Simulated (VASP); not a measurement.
A run of VASP 6.6.1:

File INCAR:

```
  PREC = Accurate
  ENCUT = 500
  EDIFF = 1E-6
  ISMEAR = 0
  SIGMA = 0.2
  LREAL = False
  LASPH = True
  NELM = 120
  ALGO = Normal
  ISIF = 2
  LWAVE = False
  LCHARG = False
  GGA = PE
  NBANDS = 51
  GGA_COMPAT = False
```

KPOINTS

```
Automatic mesh
0
Gamma
  5 5 1
```

Contents of POSCAR:

```
ZrTe3Pd
1.0
    4.0481163211      0.0000000000      0.0000000000
   -2.0240581605      3.5057715715      0.0000000000
    0.0000000000      0.0000000000     18.8461438168
Zr Te Pd
2 6 2
Direct
    0.0000000000      0.0000000000      0.8234962711
    0.0000000000      0.0000000000      0.1765037289
    0.3333333333      0.6666666667      0.4281722564
    0.6666666667      0.3333333333      0.5718277436
    0.3333333333      0.6666666667      0.7286208351
    0.6666666667      0.3333333333      0.9164119910
    0.3333333333      0.6666666667      0.0835880090
    0.6666666667      0.3333333333      0.2713791649
    0.0000000000      0.0000000000      0.5000000000
    0.0000000000      0.0000000000      0.0000000000
```

Potentials or basis: VASP PAW PBE potentials, release 64 (Zr_sv, Te, Pd).

Launch:

```console
$ cat potpaw_PBE.64/Zr_sv/POTCAR potpaw_PBE.64/Te/POTCAR potpaw_PBE.64/Pd/POTCAR > POTCAR
$ mpirun -np 1 vasp_std > vasp.out
```

Hardware: 1 thread of Intel(R) Xeon(R) Processor (Emerald Rapids) (shared host).

Task: Estimate the wall time of this run.

Result: It took 100 s on 1 thread of Intel(R) Xeon(R) Processor (Emerald Rapids), with other jobs on the host, peak memory 0.37 GiB. Counts: scf iterations 17, k points 5.
